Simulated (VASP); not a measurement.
# InGa3P4 (P-4m2) in VASP: further runs, part 2 of 2

VASP 6.6.1. Earlier steps stand in the parts before.

### Step 4. Single point, r2SCAN

The input, POSCAR:

```
InGa3P4
1.0
    3.9272950659      0.0000000000      0.0000000000
    0.0000000000      3.9272950659      0.0000000000
    0.0000000000      0.0000000000     11.1772444588
Ga P In
3 4 1
Direct
    0.0000000000      0.0000000000      0.7599994355
    0.5000000000      0.5000000000      0.0000000000
    0.0000000000      0.0000000000      0.2400005645
    0.0000000000      0.5000000000      0.8800760288
    0.5000000000      0.0000000000      0.1199239712
    0.0000000000      0.5000000000      0.3587159726
    0.5000000000      0.0000000000      0.6412840274
    0.5000000000      0.5000000000      0.5000000000
```

The input, INCAR.step1:

```
ALGO = Normal
EDIFF = 1E-4
ENCUT = 520
GGA = PE
ISMEAR = -1
LASPH = T
LCHARG = F
LREAL = F
LWAVE = T
NBANDS = 46
NELM = 80
PREC = Accurate
SIGMA = 0.02
```

The input, INCAR.step2:

```
ALGO = Normal
EDIFF = 1E-6
ENCUT = 520
ISIF = 2
ISMEAR = -1
ISTART = 1
LASPH = T
LCHARG = T
LELF = T
LMIXTAU = T
LREAL = F
LVHAR = T
LWAVE = F
METAGGA = R2SCAN
NBANDS = 46
NELM = 80
PREC = Accurate
SIGMA = 0.02
```

The input, KPOINTS:

```
k-points
0
Gamma
  6 6 2
```

Potentials or basis: VASP PAW PBE potentials, release 64 (Ga_d, P, In_d).

Command:

```sh
> cat potpaw_PBE.64/Ga_d/POTCAR potpaw_PBE.64/P/POTCAR potpaw_PBE.64/In_d/POTCAR > POTCAR
> cp INCAR.step1 INCAR
> mpirun -np 1 vasp_std > vasp.out
> cp INCAR.step2 INCAR
> mpirun -np 1 vasp_std > vasp.out
```

OUTCAR:

```text
EDIFF = 1E-6
   ENCUT = 520
   ISIF = 2
   ISMEAR = -1
   ISTART = 1
   LASPH = T
   LREAL = F
   METAGGA = R2SCAN
   NELM = 80
   PREC = Accurate

 ion  position               nearest neighbor table
   1  0.000  0.000  0.760-   7 2.37   7 2.37   4 2.38   4 2.38
   2  0.500  0.500  0.000-   4 2.38   5 2.38   5 2.38   4 2.38
   3  0.000  0.000  0.240-   6 2.37   6 2.37   5 2.38   5 2.38
   4  0.000  0.500  0.880-   2 2.38   2 2.38   1 2.38   1 2.38
   5  0.500  0.000  0.120-   2 2.38   2 2.38   3 2.38   3 2.38
   6  0.000  0.500  0.359-   3 2.37   3 2.37   8 2.52   8 2.52
   7  0.500  0.000  0.641-   1 2.37   1 2.37   8 2.52   8 2.52
   8  0.500  0.500  0.500-   6 2.52   7 2.52   7 2.52   6 2.52

  LATTYP: Found a simple tetragonal cell.
 ALAT       =     3.9272950659
 C/A-ratio  =     2.8460414283

  Lattice vectors:

 A1 = (   3.9272950659,   0.0000000000,   0.0000000000)
 A2 = (   0.0000000000,   3.9272950659,   0.0000000000)
 A3 = (   0.0000000000,   0.0000000000,  11.1772444588)

[... 184 lines left out ...]
 cond. band min:       6.3803471139   @ k =   0.5000   0.0000   0.0000
 fundamental gap:      1.7297388805
 Fermi energy:         5.1291206791

 k-point     1 :       0.0000    0.0000    0.0000
  band No.  band energies     occupation
      1     -10.5114      2.00000
      2     -10.4779      2.00000
      3     -10.4217      2.00000
      4     -10.3985      2.00000
      5     -10.3985      2.00000
      6     -10.3810      2.00000
[... 969 lines left out ...]
     45      13.1294      0.00000
     46      13.1383      0.00000

------------------------ aborting loop because EDIFF is reached ----------------------------------------

  FORCE on cell =-STRESS in cart. coord.  units (eV):
  Direction    XX          YY          ZZ          XY          YZ          ZX
  --------------------------------------------------------------------------------------
  -------------------------------------------------------------------------------------
  Total       -0.1683241     -0.1683241     -0.1739940      0.0000000      0.0000000      0.0000000
  in kB       -1.5643537     -1.5643537     -1.6170486      0.0000000      0.0000000      0.0000000
  external PRESSURE =      -1.5819186 kB  Pullay stress =       0.0000000 kB

 VOLUME and BASIS-vectors are now :
 -----------------------------------------------------------------------------
  energy-cutoff  :      520.00
  volume of cell :      172.39
      direct lattice vectors                 reciprocal lattice vectors
     3.927295066  0.000000000  0.000000000     0.254628181  0.000000000  0.000000000
     0.000000000  3.927295066  0.000000000     0.000000000  0.254628181  0.000000000
     0.000000000  0.000000000 11.177244459     0.000000000  0.000000000  0.089467489

 POSITION                                       TOTAL-FORCE (eV/Angst)
 -----------------------------------------------------------------------------------
      0.00000      0.00000      8.49470        -0.000000     -0.000000      0.012781
      1.96365      1.96365      0.00000        -0.000000     -0.000000      0.000000
      0.00000      0.00000      2.68254        -0.000000     -0.000000     -0.012781
      0.00000      1.96365      9.83682        -0.000000     -0.000000      0.001801
      1.96365      0.00000      1.34042         0.000000     -0.000000     -0.001801
      0.00000      1.96365      4.00946         0.000000      0.000000      0.012210
      1.96365      0.00000      7.16779        -0.000000     -0.000000     -0.012210
      1.96365      1.96365      5.58862        -0.000000      0.000000      0.000000
 -----------------------------------------------------------------------------------
    total drift:                               -0.000000      0.000000      0.000000

  FREE ENERGIE OF THE ION-ELECTRON SYSTEM (eV)
  ---------------------------------------------------
  free  energy   TOTEN  =       -96.5107807211 eV

  energy  without entropy=      -96.5107807211  energy(sigma->0) =      -96.51078072
```

OUTCAR.step1:

```text
EDIFF = 1E-4
   ENCUT = 520
   GGA = PE
   ISMEAR = -1
   LASPH = T
[... 1217 lines left out ...]
      1.96365      0.00000      1.34042        -0.000000     -0.000000      0.000365
      0.00000      1.96365      4.00946        -0.000000     -0.000000      0.021574
      1.96365      0.00000      7.16779        -0.000000     -0.000000     -0.021574
      1.96365      1.96365      5.58862         0.000000     -0.000000      0.000000
 -----------------------------------------------------------------------------------
    total drift:                                0.000000      0.000000      0.000000

  FREE ENERGIE OF THE ION-ELECTRON SYSTEM (eV)
  ---------------------------------------------------
  free  energy   TOTEN  =       -35.5901478697 eV

  energy  without entropy=      -35.5901478697  energy(sigma->0) =      -35.59014787
```

OSZICAR.step1:

```text
N       E                     dE             d eps       ncg     rms          rms(c)
DAV:   1     0.677626438013E+03    0.67763E+03   -0.32702E+04  1942   0.219E+03
DAV:   2     0.776656243459E+02   -0.59996E+03   -0.57771E+03  1920   0.591E+02
DAV:   3    -0.294526783882E+02   -0.10712E+03   -0.10388E+03  2088   0.194E+02
DAV:   4    -0.366548956050E+02   -0.72022E+01   -0.71582E+01  2422   0.489E+01
DAV:   5    -0.368332671079E+02   -0.17837E+00   -0.17816E+00  2618   0.840E+00    0.972E+00
DAV:   6    -0.356802612208E+02    0.11530E+01   -0.22310E+00  2718   0.156E+01    0.577E+00
DAV:   7    -0.355950491616E+02    0.85212E-01   -0.11816E+00  2608   0.488E+00    0.191E+00
DAV:   8    -0.355890793034E+02    0.59699E-02   -0.20542E-01  2520   0.455E+00    0.810E-01
DAV:   9    -0.355892100230E+02   -0.13072E-03   -0.22242E-02  2578   0.291E+00    0.341E-01
DAV:  10    -0.355899575861E+02   -0.74756E-03   -0.43970E-03  2366   0.982E-01    0.185E-01
DAV:  11    -0.355901696089E+02   -0.21202E-03   -0.14666E-03  2278   0.369E-01    0.875E-02
DAV:  12    -0.355901478697E+02    0.21739E-04   -0.19212E-04  1554   0.194E-01
   1 F= -.35590148E+02 E0= -.35590148E+02  d E =-.274176E-10
```

Wall time 5.4 min (1 thread of AMD EPYC 9R45 (Zen 5), shared host); peak memory 0.34 GiB.

Results:

| Property | Result |
| --- | --- |
| Free energy | -96.5108 eV |
| Pressure | -0.2 GPa |
| Largest force | 0.013 eV/Å |
| Band gap on the k mesh | 1.73 eV (least direct gap 1.76 eV) |

Forces in eV/Å, atoms in the order of the input:
```
Ga   0.000  0.000  0.013
Ga   0.000  0.000  0.000
Ga   0.000  0.000 -0.013
P    0.000  0.000  0.002
P    0.000  0.000 -0.002
P    0.000  0.000  0.012
P    0.000  0.000 -0.012
In   0.000  0.000  0.000
```

Levels at points of the mesh, in eV from the valence-band top:
```tsv
k point	band 32	band 33	band 34	band 35	band 36	band 37	band 38	band 39	band 40	band 41
(0.00, 0.00, 0.00)	-1.49	-1.49	-0.12	0.00	0.00	1.76	1.82	1.97	2.54	2.67
(0.50, 0.00, 0.00)	-1.41	-1.37	-1.19	-1.17	-0.64	1.73	1.94	3.12	3.68	4.73
(0.50, 0.50, 0.00)	-3.43	-2.83	-2.73	-2.73	-2.61	1.88	1.88	2.06	2.26	4.87
(0.00, 0.00, 0.50)	-1.57	-0.82	-0.82	-0.45	-0.45	1.82	1.85	2.56	2.76	3.28
(0.50, 0.00, 0.50)	-2.17	-1.42	-1.41	-1.38	-0.64	2.61	2.65	2.74	3.23	4.50
(0.50, 0.50, 0.50)	-3.18	-3.08	-3.04	-3.04	-3.04	2.89	2.89	3.04	3.04	3.08
```

Caveat: the PAW data sets were made with another functional, which shifts forces and pressure a little; spin-orbit coupling is left out, which moves the levels of the heavy elements. A k mesh can miss the band edges.

### Step 5. Single point, r2SCAN

POSCAR is that of step 4.

The input, INCAR.step1:

```
PREC     = Accurate       # precision mode
ENCUT    = 520            # plane-wave cutoff, eV
ISMEAR   = 0              # smearing method
SIGMA    = 0.01           # smearing width, eV
LREAL    = F              # projectors in reciprocal space
LASPH    = T              # aspherical terms in the spheres
NELM     = 60             # most SCF steps
NBANDS   = 46             # bands
GGA      = PE             # functional
ALGO     = Normal         # electronic algorithm
EDIFF    = 1E-4           # SCF threshold, eV
LWAVE    = T              # write WAVECAR
LCHARG   = F              # write CHGCAR
```

The input, INCAR.step2:

```
PREC     = Accurate       # precision mode
ENCUT    = 520            # plane-wave cutoff, eV
EDIFF    = 1E-6           # SCF threshold, eV
ISMEAR   = 0              # smearing method
SIGMA    = 0.01           # smearing width, eV
LREAL    = F              # projectors in reciprocal space
LASPH    = T              # aspherical terms in the spheres
NELM     = 60             # most SCF steps
ALGO     = Normal         # electronic algorithm
ISIF     = 2              # what is computed and relaxed
LWAVE    = F              # write WAVECAR
LCHARG   = F              # write CHGCAR
METAGGA  = R2SCAN         # meta-GGA
LMIXTAU  = T            
NBANDS   = 46             # bands
ISTART   = 1
```

The input, KPOINTS:

```
regular mesh
0
Gamma
  6 6 2
```

Command:

```sh
> cat potpaw_PBE.64/Ga_d/POTCAR potpaw_PBE.64/P/POTCAR potpaw_PBE.64/In_d/POTCAR > POTCAR
> cp INCAR.step1 INCAR
> mpirun -np 1 vasp_std > vasp.out
> cp INCAR.step2 INCAR
> mpirun -np 1 vasp_std > vasp.out
```

It took 5.3 min on 1 thread of AMD EPYC 9R45 (Zen 5), shared host; peak memory 0.34 GiB.

It converged, with:

```yaml
Free_energy: -96.5108 eV
Pressure: -0.2 GPa
Largest_force: 0.013 eV/Å
Band_gap_on_the_k_mesh: 1.73 eV (least direct gap 1.76 eV)
```

Forces on the atoms (eV/Å):
```
Ga   0.000  0.000  0.013
Ga   0.000  0.000  0.000
Ga   0.000  0.000 -0.013
P    0.000  0.000  0.002
P    0.000  0.000 -0.002
P    0.000  0.000  0.012
P    0.000  0.000 -0.012
In   0.000  0.000  0.000
```

Levels at points of the mesh, in eV from the valence-band top:
```tsv
k point	band 33	band 34	band 35	band 36	band 37	band 38	band 39	band 40
(0.00, 0.00, 0.00)	-1.49	-0.12	0.00	0.00	1.76	1.82	1.97	2.54
(0.50, 0.00, 0.00)	-1.37	-1.19	-1.17	-0.64	1.73	1.94	3.12	3.68
(0.50, 0.50, 0.00)	-2.83	-2.73	-2.73	-2.61	1.88	1.88	2.06	2.26
(0.00, 0.00, 0.50)	-0.82	-0.82	-0.45	-0.45	1.82	1.85	2.56	2.76
(0.50, 0.00, 0.50)	-1.42	-1.41	-1.38	-0.64	2.61	2.65	2.74	3.23
(0.50, 0.50, 0.50)	-3.08	-3.04	-3.04	-3.04	2.89	2.89	3.04	3.04
```

Caveat: the PAW data sets were made with another functional, which shifts forces and pressure a little; spin-orbit coupling is left out, which moves the levels of the heavy elements. A k mesh can miss the band edges.

### Step 6. Overview

```csv
level,cell,smearing,gap on the mesh (eV),pressure (GPa),largest force (eV/Å)
PBE,"a = 3.927, b = 3.927, c = 11.177 Å, 8 atoms, atomic positions A",fermi-dirac 0.02 eV,1.30,2.2,0.02
PBE,"a = 3.967, b = 3.967, c = 11.275 Å, 8 atoms, atomic positions B",fermi-dirac 0.02 eV,1.11,0.0,-
r2SCAN,"a = 3.927, b = 3.927, c = 11.177 Å, 8 atoms, atomic positions A",fermi-dirac 0.02 eV,1.73,-0.2,0.01
r2SCAN,"a = 3.927, b = 3.927, c = 11.177 Å, 8 atoms, atomic positions A",gaussian 0.01 eV,1.73,-0.2,0.01
```

Alike in all rows: task single point; potentials or basis VASP PAW PBE potentials, release 64 (Ga_d, P, In_d); no spin polarisation; k mesh 6 × 6 × 2; cutoff (eV) 520.

On the cell as given the gap runs from 1.30 eV (PBE) to 1.73 eV (r2SCAN). The pressure there spans -0.2 GPa (r2SCAN) to 2.2 GPa (PBE); a positive pressure means that this level wants a larger cell, a negative one a smaller.

Caveats: spin-orbit coupling is left out, which moves the levels of the heavy elements; the PAW data sets were made with another functional, which shifts forces and pressure a little (at least some runs).

Absolute energies hang on the potentials; compare differences alone.
